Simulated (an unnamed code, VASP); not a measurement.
**B2AsN in VASP and in the unnamed code**

The input POSCAR:

```
B2AsN
1.0
    2.9602573782      0.0000000000      0.0000000000
    0.0000000000      2.9886495489      0.0000000000
    0.0000000000      0.0000000000      4.2744726806
N B As
1 2 1
Direct
    0.0000000000      0.0000000000      0.0002650645
    0.0000000000      0.5000000000      0.8019652305
    0.5000000000      0.0000000000      0.1982408965
    0.5000000000      0.5000000000      0.4995288085
```

INCAR.step1

```
ALGO     = Normal         # electronic algorithm
EDIFF    = 1E-4           # SCF threshold, eV
ENCUT    = 520            # plane-wave cutoff, eV
GGA      = PE             # functional
ISMEAR   = -1             # smearing method
LASPH    = True           # aspherical terms in the spheres
LCHARG   = False          # write CHGCAR
LREAL    = False          # projectors in reciprocal space
LWAVE    = True           # write WAVECAR
NBANDS   = 16             # bands
NELM     = 100            # most SCF steps
PREC     = Accurate       # precision mode
SIGMA    = 0.02           # smearing width, eV
```

File INCAR.step2:

```
ALGO     = Normal         # electronic algorithm
EDIFF    = 1E-6           # SCF threshold, eV
ENCUT    = 520            # plane-wave cutoff, eV
ISIF     = 2              # what is computed and relaxed
ISMEAR   = -1             # smearing method
ISTART   = 1            
LASPH    = True           # aspherical terms in the spheres
LCHARG   = False          # write CHGCAR
LMIXTAU  = True         
LREAL    = False          # projectors in reciprocal space
LWAVE    = False          # write WAVECAR
METAGGA  = R2SCAN         # meta-GGA
NBANDS   = 16             # bands
NELM     = 100            # most SCF steps
PREC     = Accurate       # precision mode
SIGMA    = 0.02           # smearing width, eV
```

The input KPOINTS:

```
k-points
0
Gamma
  8 8 6
```

Input for the unnamed code:

```yaml
crystal:
  lattice:
    - [2.9602573782, 0.0, 0.0]
    - [0.0, 2.9886495489, 0.0]
    - [0.0, 0.0, 4.2744726806]
  atoms:
    - { symbol: "N", position: [0.0, 0.0, 0.0002650645] }
    - { symbol: B, position: [0.0, 0.5, 0.8019652305] }
    - { symbol: As, position: [0.5, 0.5, 0.4995288085] }
    - { symbol: B, position: [0.5, 0.0, 0.1982408965] }
kpoints:
  mp_grid: { grid: [8, 8, 6] }
  band_path:
    path:
      - [0.0, 0.0, 0.0]
      - [0.0, 0.5, 0.0]
      - [0.5, 0.5, 0.0]
      - [0.0, 0.0, 0.5]
      - [0.0, 0.5, 0.5]
      - [0.5, 0.5, 0.5]
      - [0.0, -0.032389, 0.0]
      - [0.0, -0.001302, -0.047852]
    npoints: 1
hamiltonian:
  xc: r2scan
scf:
  occupations: { method: fermi_dirac, width: 0.02 }
  n_extra_bands: 5
output:
  forces: true
  stress: true
  eigenvalues: true
```

Change from the starting cell: uniaxial_x strain -0.9%.

Alike in both runs: task single point; functional r2SCAN; k mesh 8 × 8 × 6; occupations fermi-dirac, width 0.02 eV; no spin polarisation.

|  | VASP | unnamed code |
| --- | --- | --- |
| version | VASP 6.6.1 | unnamed code |
| potentials or method | VASP PAW PBE potentials, release 64 (N, B, As) | plane waves, PAW |
| plane-wave cutoff (eV) | 520 | 500 |
| valence electrons in the cell | 16 | 26 |

```csv
,VASP,unnamed code,unnamed code less VASP
pressure (GPa),2.7,1.9,-0.77
rms of the force components (eV/Å),0.028,0.002,-0.0268
```

VASP's potentials were made for PBE, not for r2SCAN. The functional is the same, so the differences come from potentials, cutoffs and numerics. VASP's potentials hold 16 valence electrons a cell and the unnamed code's 26, so a difference there can come from the potentials and not from the codes.

Run times:

|  | VASP | unnamed code |
| --- | --- | --- |
| wall time | not given | 9.9 s |
| run on | 1 core | 4 threads |
| processor | Intel Xeon Platinum 8259CL (Skylake/Cascade Lake) | Arm Neoverse N1 |
| launch command | `mpirun -np 1 vasp_std > vasp.out` | `dft run input.yaml --threads 4 --pin off --max-ram 3686MiB --backend cpu --events-out ev --progress --plain --runs-dir out` |

Each time is that of a single run on a shared host, so it is rough. A time includes anything else that the run computed. The unnamed code was a development build. These times show the scale of the cost.
